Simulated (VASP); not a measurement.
# Tc (Fm-3m) in VASP: single point with PBEsol

Aim: the single point of Tc with PBEsol.

Everything below comes from runs of VASP 6.6.1. Logs are shortened: lines on timing, memory, paths and dates and some standing lists are left out, and cuts for length are marked.

**1. The cell of the first run**

Symmetry: Fm-3m, No. 225, cubic system. Conventional cell: a = 3.831 Å, b = 3.831 Å, c = 3.831 Å, α = 90.00°, β = 90.00°, γ = 90.00°. Within 3.6 Å of Tc (site symmetry m-3m) lie 12 Tc at 2.71 Å.

This isn't the form of Tc at room conditions, which is hcp.

**2. Single point, PBEsol**

The input, INCAR:

```
SYSTEM = Tc
ALGO = Normal
EDIFF = 1E-6
ENCUT = 500
GGA = PS
GGA_COMPAT = .False.
ISIF = 2
ISMEAR = 0
LASPH = .True.
LCHARG = .False.
LREAL = .False.
LWAVE = .False.
NBANDS = 34
NELM = 120
PREC = Accurate
SIGMA = 0.05
```

The input, KPOINTS:

```
k-points
0
Gamma
  6 6 6
  0 0 0
```

The input, POSCAR:

```
Tc
1.0
    3.8309940562      0.0000000000      0.0000000000
    0.0000000000      3.8309940562      0.0000000000
    0.0000000000      0.0000000000      3.8309940562
Tc
4
Direct
    0.0000000000      0.0000000000      0.0000000000
    0.0000000000      0.5000000000      0.5000000000
    0.5000000000      0.0000000000      0.5000000000
    0.5000000000      0.5000000000      0.0000000000
```

Potentials or basis: VASP PAW PBE potentials, release 64 (Tc_pv).

The run is started by

```sh
$ cat potpaw_PBE.64/Tc_pv/POTCAR > POTCAR
$ mpirun -np 1 vasp_std > vasp.out
```

OUTCAR:

```text
SYSTEM = Tc
   EDIFF = 1E-6
   ENCUT = 500
   GGA = PS
   ISIF = 2
   ISMEAR = 0
   LASPH = .True.
   LREAL = .False.
   NELM = 120
   PREC = Accurate

 ion  position               nearest neighbor table
   1  0.000  0.000  0.000-   2 2.71   3 2.71   4 2.71   2 2.71   3 2.71   2 2.71   4 2.71   2 2.71
                             3 2.71   4 2.71   3 2.71   4 2.71
   2  0.000  0.500  0.500-   1 2.71   3 2.71   4 2.71   1 2.71   4 2.71   1 2.71   3 2.71   1 2.71
                             3 2.71   4 2.71   4 2.71   3 2.71
   3  0.500  0.000  0.500-   1 2.71   2 2.71   4 2.71   1 2.71   4 2.71   2 2.71   4 2.71   4 2.71
                             1 2.71   2 2.71   1 2.71   2 2.71
   4  0.500  0.500  0.000-   1 2.71   2 2.71   3 2.71   2 2.71   3 2.71   1 2.71   3 2.71   3 2.71
                             1 2.71   2 2.71   2 2.71   1 2.71

  LATTYP: Found a simple cubic cell.
 ALAT       =     3.8309940562

  Lattice vectors:

 A1 = (   3.8309940562,   0.0000000000,   0.0000000000)
 A2 = (   0.0000000000,   3.8309940562,   0.0000000000)
 A3 = (   0.0000000000,   0.0000000000,   3.8309940562)

Analysis of symmetry for initial positions (statically):
=====================================================================
 Subroutine PRICEL returns following result:

  LATTYP: Found a face centered cubic cell.
 ALAT       =     3.8309940562

  Lattice vectors:

 A1 = (   1.9154970281,  -1.9154970281,   0.0000000000)
 A2 = (   1.9154970281,   0.0000000000,   1.9154970281)
 A3 = (   0.0000000000,  -1.9154970281,   1.9154970281)

   4 primitive cells build up your supercell.

 Routine SETGRP: Setting up the symmetry group for a
 simple cubic supercell.

 Subroutine GETGRP returns: Found 48 space group operations
 (whereof 48 operations were pure point group operations)
 out of a pool of 48 trial point group operations.

The static configuration has the point symmetry O_h .

Analysis of symmetry for dynamics (positions and initial velocities):
=====================================================================
 Subroutine PRICEL returns following result:

  LATTYP: Found a face centered cubic cell.
 ALAT       =     3.8309940562

  Lattice vectors:

 A1 = (   1.9154970281,  -1.9154970281,   0.0000000000)
 A2 = (   1.9154970281,   0.0000000000,   1.9154970281)
 A3 = (   0.0000000000,  -1.9154970281,   1.9154970281)
[... 99 lines left out ...]
   LSORBIT =      F    spin-orbit coupling
   LASPH  =      T    aspherical Exc in radial PAW
   ENCUT  =  500.0 eV  36.75 Ry    6.06 a.u.   6.98  6.98  6.98*2*pi/ulx,y,z
   NELM   =    120;   NELMIN=  2; NELMDL= -5     # of ELM steps
   EDIFF  = 0.1E-05   stopping-criterion for ELM
   LREAL  =      F    real-space projection
   EDIFFG = 0.1E-04   stopping-criterion for IOM
   NSW    =      0    number of steps for IOM
   IBRION =     -1    ionic relax: 0-MD 1-quasi-New 2-CG
   NFREE  =      0    steps in history (QN), initial steepest desc. (CG)
   ISIF   =      2    stress and relaxation
   ISYM   =      2    0-nonsym 1-usesym 2-fastsym
   POTIM  = 0.5000    time-step for ionic-motion
   TEBEG  =    0.0;   TEEND  =   0.0 temperature during run
   PSTRESS=    0.0 pullay stress
   NELECT =      52.0000    total number of electrons
   NUPDOWN=      -1.0000    fix difference up-down
   EMIN   =  10.00;   EMAX   =-10.00  energy-range for DOS
   EFERMI =   0.00;   METHOD = LEGACY
   ISMEAR =     0;   SIGMA  =   0.05  broadening in eV -4-tet -1-fermi 0-gaus
   EFERMI_NEDOS =   21; number of points for ismear=-14 and -15
   IALGO  =     38    algorithm
   IMIX   =      4    mixing-type and parameters
     AMIX     =   0.40;   BMIX     =  1.00
     AMIX_MAG =   1.60;   BMIX_MAG =  1.00
  volume/ion in A,a.u.               =      14.06        94.86
  Fermi-wavevector in a.u.,A,eV,Ry     =   1.595014  3.014139 34.614164  2.544069
  Thomas-Fermi vector in A             =   2.692999
   LORBIT       =      0    0 simple, 1 ext, 2 COOP (PROOUT), +10 PAW based schemes
   GGA     = PS    functional components
   LHFCALC =     F    Hartree Fock is set to
   AEXX    =    0.0000 exact exchange contribution
   IVDW    =     0    specifies the selected vdW correction
   LEPSILON=     F    determine dielectric tensor
   LRPA    =     F    only Hartree local field effects (RPA)
 non-spin polarized calculation
 Gauss-broadening in eV      SIGMA  =   0.05
  energy-cutoff  :      500.00
  volume of cell :       56.23
 maximum number of plane-waves:      1472
 NGX is ok and might be reduce to    28

 number of electron      51.9999986 magnetization

 Free energy of the ion-electron system (eV)
  ---------------------------------------------------
  ext. energy  EPLUGINS =         0.00000000
  ---------------------------------------------------
  free energy    TOTEN  =       -44.77395581 eV

  energy without entropy =      -44.77127928  energy(sigma->0) =      -44.77261754

 E-fermi :  13.0423     XC(G=0): -14.0484

 val. band max:       12.9501128612   @ k =   0.1667   0.1667   0.1667
 cond. band min:      13.0831205910   @ k =   0.5000   0.3333   0.0000
 fundamental gap:      0.1330077298
 Fermi energy:        13.0423489980

 k-point     1 :       0.0000    0.0000    0.0000
  band No.  band energies     occupation
      1     -26.5083      2.00000
      2     -26.5083      2.00000
      3     -26.5083      2.00000
      4     -25.7211      2.00000
      5     -25.7211      2.00000
      6     -25.7211      2.00000
[... 729 lines left out ...]
     33      16.0022      0.00000
     34      16.0022      0.00000

------------------------ aborting loop because EDIFF is reached ----------------------------------------

  FORCE on cell =-STRESS in cart. coord.  units (eV):
  Direction    XX          YY          ZZ          XY          YZ          ZX
  --------------------------------------------------------------------------------------
  -------------------------------------------------------------------------------------
  Total       -0.2774513     -0.2774513     -0.2774513      0.0000000      0.0000000     -0.0000000
  in kB       -7.9061125     -7.9061125     -7.9061125      0.0000000      0.0000000     -0.0000000
  external PRESSURE =      -7.9061125 kB  Pullay stress =       0.0000000 kB

 VOLUME and BASIS-vectors are now :
 -----------------------------------------------------------------------------
  energy-cutoff  :      500.00
  volume of cell :       56.23
      direct lattice vectors                 reciprocal lattice vectors
     3.830994056  0.000000000  0.000000000     0.261028857  0.000000000  0.000000000
     0.000000000  3.830994056  0.000000000     0.000000000  0.261028857  0.000000000
     0.000000000  0.000000000  3.830994056     0.000000000  0.000000000  0.261028857

 POSITION                                       TOTAL-FORCE (eV/Angst)
 -----------------------------------------------------------------------------------
      0.00000      0.00000      0.00000        -0.000000      0.000000     -0.000000
      0.00000      1.91550      1.91550         0.000000      0.000000      0.000000
      1.91550      0.00000      1.91550        -0.000000     -0.000000     -0.000000
      1.91550      1.91550      0.00000         0.000000      0.000000     -0.000000
 -----------------------------------------------------------------------------------
    total drift:                                0.000000      0.000000      0.000000

  FREE ENERGIE OF THE ION-ELECTRON SYSTEM (eV)
  ---------------------------------------------------
  free  energy   TOTEN  =       -44.7739558105 eV

  energy  without entropy=      -44.7712792771  energy(sigma->0) =      -44.77261754
```

Wall time 27 s (1 thread of AMD EPYC (Zen 3), shared host); peak memory 0.13 GiB.

What came out:

- Free energy: -44.7740 eV
- Pressure: -0.8 GPa
- Band gap on the k mesh: zero (bands 26 and 27 overlap by 4.06 eV)

Caveat: the PAW data sets were made with another functional, which shifts forces and pressure a little.

The gap in the log of VASP goes by the Fermi energy; the results here count the filled bands.